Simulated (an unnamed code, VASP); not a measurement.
## Two plane-wave programs on Al3InN4

```
Al N In
1.0
     3.18310    0.00000    0.00000
     0.00000    6.42908    0.00000
     0.00000    0.00000    4.51179
Al N In
3 4 1
Direct
  0.00000 0.76190 0.99950
  0.50000 0.00000 0.49633
  0.00000 0.23810 0.99950
  0.50000 0.77467 0.23068
  0.00000 0.00000 0.73781
  0.50000 0.22533 0.23068
  0.00000 0.50000 0.80878
  0.50000 0.50000 0.49674
```

Alike in both runs: task single point; functional PBE; k mesh 8 × 4 × 6; occupations fermi-dirac, width 0.02 eV; no spin polarisation.

```csv
,VASP,unnamed code
version,VASP 6.6.1,unnamed code
potentials or method,"VASP PAW PBE potentials, release 64 (Al, N, In_d)","plane waves, PAW"
plane-wave cutoff (eV),600,420
valence electrons in the cell,42,42
```

The unnamed code gave:

* gap on the k mesh at the Fermi level (eV): 1.99
* pressure (GPa): 4.4
* rms of the force components (eV/Å): 0.027

Problem. Estimate VASP's values.

Solution. gap on the k mesh at the Fermi level (eV): 1.98; pressure (GPa): 4.2; rms of the force components (eV/Å): 0.035.

With one functional, cell and mesh, what is left measures potentials, basis and numerics.

Run times:

- unnamed code: 6.8 s of wall time on 4 threads of an Arm Neoverse V2, started by `dft run input.yaml --threads 4 --pin off --max-ram 6451MiB --backend cpu --events-out ev --progress --plain --runs-dir out`.

Each run was timed once on a host shared with other jobs, which can slow it. A time includes anything else that the run computed. The unnamed code was a development build. These times show the scale of the cost.
